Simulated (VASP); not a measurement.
# Be12Br in VASP: relaxation of the atoms with PBE

Aim: the relaxation of the atoms of Be12Br with PBE.

Program: VASP 6.6.1. These are calculated values, not measurements. Logs are shortened: lines on timing, memory, paths and dates and some standing lists are left out, and cuts for length are marked.

## (1) The cell of the first run

The cell holds a slab with vacuum, 13 atoms: a = 4.580 Å, b = 4.580 Å, c = 14.588 Å, α = 90.00°, β = 90.00°, γ = 60.00°.

## (2) Relaxation of the atoms, PBE

The input, INCAR:

```
SYSTEM = Be12Br
  PREC = Accurate
  ENCUT = 520
  EDIFF = 1E-6
  ISMEAR = 0
  SIGMA = 0.1
  LREAL = .False.
  LASPH = .True.
  NELM = 100
  ALGO = Normal
  ISIF = 2
  LWAVE = .False.
  LCHARG = .False.
  GGA = PE
  IBRION = 2
  NSW = 80
  EDIFFG = -0.03
```

The input, KPOINTS:

```
regular mesh
0
Gamma
  4 4 1
  0 0 0
```

The input, POSCAR:

```
Be12Br
1.0
    4.5800000000      0.0000000000      0.0000000000
    2.2900000000      3.9663960000      0.0000000000
    0.0000000000      0.0000000000     14.5884300000
Be Br
12 1
Selective dynamics
Direct
    0.0000000000      0.0000000000      0.0685475000  F F F
    0.5000000000      0.0000000000      0.0685475000  F F F
    0.0000000000      0.5000000000      0.0685475000  F F F
    0.5000000000      0.5000000000      0.0685475000  F F F
   -0.1666667000      0.3333333000      0.1915364000  T T T
    0.3333333000      0.3333333000      0.1915364000  T T T
   -0.1666667000      0.8333333000      0.1915364000  T T T
    0.3333333000      0.8333333000      0.1915364000  T T T
    0.0000000000      0.0000000000      0.3145253000  T T T
    0.5000000000      0.0000000000      0.3145253000  T T T
    0.0000000000      0.5000000000      0.3145253000  T T T
    0.5000000000      0.5000000000      0.3145253000  T T T
    0.1434023000      0.1707811000      0.4392817000  T T T
```

Potentials or basis: VASP PAW PBE potentials, release 64 (Be, Br).

The run is started by

```
> cat potpaw_PBE.64/Be/POTCAR potpaw_PBE.64/Br/POTCAR > POTCAR
> mpirun -np 1 vasp_std > vasp.out
```

OUTCAR:

```text
SYSTEM = Be12Br
   PREC = Accurate
   ENCUT = 520
   EDIFF = 1E-6
   ISMEAR = 0
   LREAL = .False.
   LASPH = .True.
   NELM = 100
   ISIF = 2
   GGA = PE
   IBRION = 2
   NSW = 80
   EDIFFG = -0.03

 ion  position               nearest neighbor table
   1  0.000  0.000  0.069-   5 2.23   8 2.23   7 2.23   3 2.29   3 2.29   4 2.29   4 2.29   2 2.29
                             2 2.29
   2  0.500  0.000  0.069-   6 2.23   7 2.23   8 2.23   4 2.29   3 2.29   4 2.29   3 2.29   1 2.29
                             1 2.29
   3  0.000  0.500  0.069-   7 2.23   6 2.23   5 2.23   1 2.29   1 2.29   2 2.29   2 2.29   4 2.29
                             4 2.29
   4  0.500  0.500  0.069-   8 2.23   5 2.23   6 2.23   2 2.29   1 2.29   2 2.29   1 2.29   3 2.29
                             3 2.29
   5  0.833  0.333  0.192-   1 2.23   9 2.23   4 2.23  12 2.23   3 2.23  11 2.23   7 2.29   7 2.29
                             8 2.29   8 2.29   6 2.29   6 2.29
   6  0.333  0.333  0.192-   2 2.23  10 2.23   3 2.23  11 2.23   4 2.23  12 2.23   8 2.29   7 2.29
                             8 2.29   7 2.29   5 2.29   5 2.29
   7  0.833  0.833  0.192-   3 2.23  11 2.23   2 2.23  10 2.23   1 2.23   9 2.23   5 2.29   5 2.29
                             6 2.29   6 2.29   8 2.29   8 2.29
   8  0.333  0.833  0.192-   4 2.23  12 2.23   1 2.23   9 2.23   2 2.23  10 2.23   6 2.29   5 2.29
                             6 2.29   5 2.29   7 2.29   7 2.29
   9  0.000  0.000  0.315-  13 2.21   5 2.23   8 2.23   7 2.23  11 2.29  11 2.29  12 2.29  12 2.29
                            10 2.29  10 2.29
  10  0.500  0.000  0.315-   6 2.23   7 2.23   8 2.23  12 2.29  11 2.29  12 2.29  11 2.29   9 2.29
                             9 2.29  13 2.31
  11  0.000  0.500  0.315-   7 2.23   6 2.23   5 2.23  13 2.24   9 2.29   9 2.29  10 2.29  10 2.29
                            12 2.29  12 2.29
  12  0.500  0.500  0.315-   8 2.23   5 2.23   6 2.23  10 2.29   9 2.29  10 2.29   9 2.29  11 2.29
                            11 2.29
  13  0.143  0.171  0.439-   9 2.21  11 2.24  10 2.31

  LATTYP: Found a hexagonal cell.
 ALAT       =     4.5799996975
 C/A-ratio  =     3.1852469353

  Lattice vectors:

 A1 = (  -2.2900000000,  -3.9663960000,   0.0000000000)
 A2 = (   4.5800000000,   0.0000000000,   0.0000000000)
 A3 = (   0.0000000000,   0.0000000000,  14.5884300000)

Analysis of symmetry for initial positions (statically):
=====================================================================
 Subroutine PRICEL returns:
 Original cell was already a primitive cell.

 Routine SETGRP: Setting up the symmetry group for a
 hexagonal supercell.

 Subroutine GETGRP returns: Found  1 space group operations
 (whereof  1 operations were pure point group operations)
 out of a pool of 24 trial point group operations.

The static configuration has the point symmetry C_1 .

Analysis of symmetry for dynamics (positions and initial velocities):
=====================================================================
 Subroutine PRICEL returns:
 Original cell was already a primitive cell.

 Routine SETGRP: Setting up the symmetry group for a
 hexagonal supercell.

 Subroutine GETGRP returns: Found  1 space group operations
 (whereof  1 operations were pure point group operations)
 out of a pool of 24 trial point group operations.

The dynamic configuration has the point symmetry C_1 .

Analysis of constrained symmetry for selective dynamics:
=====================================================================
 Subroutine PRICEL returns:
 Original cell was already a primitive cell.

 Routine SETGRP: Setting up the symmetry group for a
 hexagonal supercell.

 Subroutine GETGRP returns: Found  1 space group operations
 (whereof  1 operations were pure point group operations)
 out of a pool of 24 trial point group operations.

The constrained configuration has the point symmetry C_1 .

 Subroutine INISYM returns: Found  1 space group operations
 (whereof  1 operations are pure point group operations),
 and found     1 'primitive' translations

----------------------------------------------------------------------------------------

                                     Primitive cell

  volume of cell :     265.0148

  direct lattice vectors                    reciprocal lattice vectors
     4.580000000  0.000000000  0.000000000     0.218340611 -0.126059022  0.000000000
     2.290000000  3.966396000  0.000000000     0.000000000  0.252118044  0.000000000
     0.000000000  0.000000000 14.588430000     0.000000000  0.000000000  0.068547472

  length of vectors
[... 61 lines left out ...]
  0.000000  0.000000  0.000000      1.000000
  0.250000  0.000000  0.000000      2.000000
  0.250000  0.250000  0.000000      2.000000
  0.000000  0.250000  0.000000      2.000000
  0.500000  0.000000  0.000000      1.000000
  0.500000  0.500000  0.000000      1.000000
  0.000000  0.500000  0.000000      1.000000
  0.500000  0.250000  0.000000      2.000000
  0.250000  0.500000  0.000000      2.000000
 -0.250000  0.250000  0.000000      2.000000
   k-points           NKPTS =     10   k-points in BZ     NKDIM =     10   number of bands    NBANDS=     22
   number of dos      NEDOS =    301   number of ions     NIONS =     13
   total plane-waves  NPLWV = 139968
   dimension x,y,z NGX =    36 NGY =   36 NGZ =  108
   dimension x,y,z NGXF=    72 NGYF=   72 NGZF=  216
   ions per type =              12   1
   NGX,Y,Z   is equivalent  to a cutoff of  13.07, 13.07, 12.31 a.u.
   NGXF,Y,Z  is equivalent  to a cutoff of  26.13, 26.13, 24.61 a.u.
 SYSTEM =  Be12Br
   PREC   = accura    normal or accurate (medium, high low for compatibility)
   ISTART =      0    job   : 0-new  1-cont  2-samecut
   ICHARG =      2    charge: 1-file 2-atom 10-const
   ISPIN  =      1    spin polarized calculation?
   LNONCOLLINEAR =      F non collinear calculations
   LSORBIT =      F    spin-orbit coupling
   LASPH  =      T    aspherical Exc in radial PAW
   ENCUT  =  520.0 eV  38.22 Ry    6.18 a.u.   8.52  8.52 27.12*2*pi/ulx,y,z
   NELM   =    100;   NELMIN=  2; NELMDL= -5     # of ELM steps
   EDIFF  = 0.1E-05   stopping-criterion for ELM
   LREAL  =      F    real-space projection
   EDIFFG = -.3E-01   stopping-criterion for IOM
   NSW    =     80    number of steps for IOM
   IBRION =      2    ionic relax: 0-MD 1-quasi-New 2-CG
   NFREE  =      1    steps in history (QN), initial steepest desc. (CG)
   ISIF   =      2    stress and relaxation
   ISYM   =      2    0-nonsym 1-usesym 2-fastsym
   POTIM  = 0.5000    time-step for ionic-motion
   TEBEG  =    0.0;   TEEND  =   0.0 temperature during run
   PSTRESS=    0.0 pullay stress
   NELECT =      31.0000    total number of electrons
   NUPDOWN=      -1.0000    fix difference up-down
   EMIN   =  10.00;   EMAX   =-10.00  energy-range for DOS
   EFERMI =   0.00;   METHOD = LEGACY
   ISMEAR =     0;   SIGMA  =   0.10  broadening in eV -4-tet -1-fermi 0-gaus
   EFERMI_NEDOS =   21; number of points for ismear=-14 and -15
   IALGO  =     38    algorithm
   IMIX   =      4    mixing-type and parameters
     AMIX     =   0.40;   BMIX     =  1.00
     AMIX_MAG =   1.60;   BMIX_MAG =  1.00
  volume/ion in A,a.u.               =      20.39       137.57
  Fermi-wavevector in a.u.,A,eV,Ry     =   0.800643  1.512995  8.721723  0.641029
  Thomas-Fermi vector in A             =   1.907977
   LORBIT       =      0    0 simple, 1 ext, 2 COOP (PROOUT), +10 PAW based schemes
   GGA     = PE    functional components
   LHFCALC =     F    Hartree Fock is set to
   AEXX    =    0.0000 exact exchange contribution
   IVDW    =     0    specifies the selected vdW correction
   LEPSILON=     F    determine dielectric tensor
   LRPA    =     F    only Hartree local field effects (RPA)
 conjugate gradient relaxation of ions
 non-spin polarized calculation
 Gauss-broadening in eV      SIGMA  =   0.10
  energy-cutoff  :      520.00
  volume of cell :      265.01
 maximum number of plane-waves:      7153
 NGX is ok and might be reduce to    36

--------------------------------------- Ionic step        1  -------------------------------------------

 number of electron      30.9999999 magnetization

 Free energy of the ion-electron system (eV)
  ---------------------------------------------------
  ext. energy  EPLUGINS =         0.00000000
  ---------------------------------------------------
  free energy    TOTEN  =       -43.89986771 eV

  energy without entropy =      -43.87094933  energy(sigma->0) =      -43.88540852

------------------------ aborting loop because EDIFF is reached ----------------------------------------

  FORCE on cell =-STRESS in cart. coord.  units (eV):
  Direction    XX          YY          ZZ          XY          YZ          ZX
  --------------------------------------------------------------------------------------
  -------------------------------------------------------------------------------------
  Total       -4.4445884     -4.4245375      1.7049940      0.0450182     -0.0229017      0.4053101
  in kB      -26.8702697    -26.7490494     10.3077368      0.2721624     -0.1384551      2.4503485
  external PRESSURE =     -14.4371941 kB  Pullay stress =       0.0000000 kB
[... 34 lines left out ...]
--------------------------------------- Ionic step        2  -------------------------------------------

 number of electron      30.9999999 magnetization

 E-fermi :   0.0614     XC(G=0):  -5.9734

 val. band max:        0.0300844785   @ k =  -0.2500   0.2500   0.0000
 cond. band min:       0.0732209706   @ k =   0.0000   0.0000   0.0000
 fundamental gap:      0.0431364922
 Fermi energy:         0.0614451134

 k-point     1 :       0.0000    0.0000    0.0000
  band No.  band energies     occupation
      1     -16.3029      2.00000
      2      -9.5223      2.00000
      3      -7.4373      2.00000
      4      -5.4371      2.00000
      5      -4.1876      2.00000
      6      -4.1435      2.00000
[... 326 lines left out ...]
  FREE ENERGIE OF THE ION-ELECTRON SYSTEM (eV)
  ---------------------------------------------------
  free  energy   TOTEN  =       -44.0988083342 eV

  energy  without entropy=      -44.0676419314  energy(sigma->0) =      -44.08322513

[... ionic steps 4 to 9 ...]

--------------------------------------- Ionic step       10  -------------------------------------------

 number of electron      30.9999999 magnetization

------------------------ aborting loop because EDIFF is reached ----------------------------------------
[... 89 lines left out ...]
--------------------------------------- Ionic step       12  -------------------------------------------

 number of electron      30.9999999 magnetization

 Free energy of the ion-electron system (eV)
  ---------------------------------------------------
  ext. energy  EPLUGINS =         0.00000000
  ---------------------------------------------------
  free energy    TOTEN  =       -44.15023981 eV

  energy without entropy =      -44.12404317  energy(sigma->0) =      -44.13714149

 E-fermi :  -0.0104     XC(G=0):  -5.9933

 val. band max:       -0.0587048324   @ k =  -0.2500   0.2500   0.0000
 cond. band min:       0.1204129878   @ k =   0.0000   0.0000   0.0000
 fundamental gap:      0.1791178202
 Fermi energy:        -0.0104240156

 k-point     1 :       0.0000    0.0000    0.0000
  band No.  band energies     occupation
      1     -16.1434      2.00000
      2      -9.5522      2.00000
      3      -7.4528      2.00000
      4      -5.3984      2.00000
      5      -3.9569      2.00000
      6      -3.9538      2.00000
[... 279 lines left out ...]
  FREE ENERGIE OF THE ION-ELECTRON SYSTEM (eV)
  ---------------------------------------------------
  free  energy   TOTEN  =       -44.1502398071 eV

  energy  without entropy=      -44.1240431725  energy(sigma->0) =      -44.13714149

 reached required accuracy - stopping structural energy minimisation
```

It took 12 min on 1 thread of Intel Xeon (Emerald Rapids), shared host; peak memory 0.4 GiB.

What came out:

```yaml
Free_energy: -44.1502 eV
Energy_gained_by_relaxing: 19.3 meV/atom
Ionic_steps: 12
Band_gap_on_the_k_mesh: zero (an odd number of electrons rules out a gap without spin polarisation)
```

Step by step:
```
step  energy change (eV)  largest force on free atoms (eV/Å)  pressure (GPa)
   1              0.0000                              1.3941           -1.44
   2             -0.1490                              0.8413           -1.71
   3             -0.1989                              0.4427           -1.86
   4             -0.2290                              0.2522           -1.89
   5             -0.2396                              0.1841           -1.90
   6             -0.2458                              0.1387           -1.92
   7             -0.2472                              0.1038           -1.93
   8             -0.2490                              0.0601           -1.93
   9             -0.2493                              0.0516           -1.93
  10             -0.2499                              0.0411           -1.94
  11             -0.2501                              0.0334           -1.94
  12             -0.2504                              0.0196           -1.96
```

Final structure:
```yaml
crystal:
  lattice:
    - [4.58000, 0.00000, 0.00000]
    - [2.29000, 3.96640, 0.00000]
    - [0.00000, 0.00000, 14.58843]
  atoms:
    - { symbol: Be, position: [0.00000, 0.00000, 0.06855] }
    - { symbol: Be, position: [0.50000, 0.00000, 0.06855] }
    - { symbol: Be, position: [0.00000, 0.50000, 0.06855] }
    - { symbol: Be, position: [0.50000, 0.50000, 0.06855] }
    - { symbol: Be, position: [0.84135, 0.32894, 0.19154] }
    - { symbol: Be, position: [0.32746, 0.32877, 0.19141] }
    - { symbol: Be, position: [0.83227, 0.83350, 0.19024] }
    - { symbol: Be, position: [0.32751, 0.84289, 0.19145] }
    - { symbol: Be, position: [0.99659, 0.99880, 0.31711] }
    - { symbol: Be, position: [0.50060, 0.99908, 0.31699] }
    - { symbol: Be, position: [0.99666, 0.50324, 0.31707] }
    - { symbol: Be, position: [0.49790, 0.50039, 0.30099] }
    - { symbol: Br, position: [0.16206, 0.16781, 0.44961] }
```

Caveat: the k points lie up to 0.40 Å⁻¹ apart, too coarse for converged energies and pressures of a metal; there is no dipole correction, which matters where the two faces differ.

The gap in the log of VASP goes by the Fermi energy; the results here count the filled bands.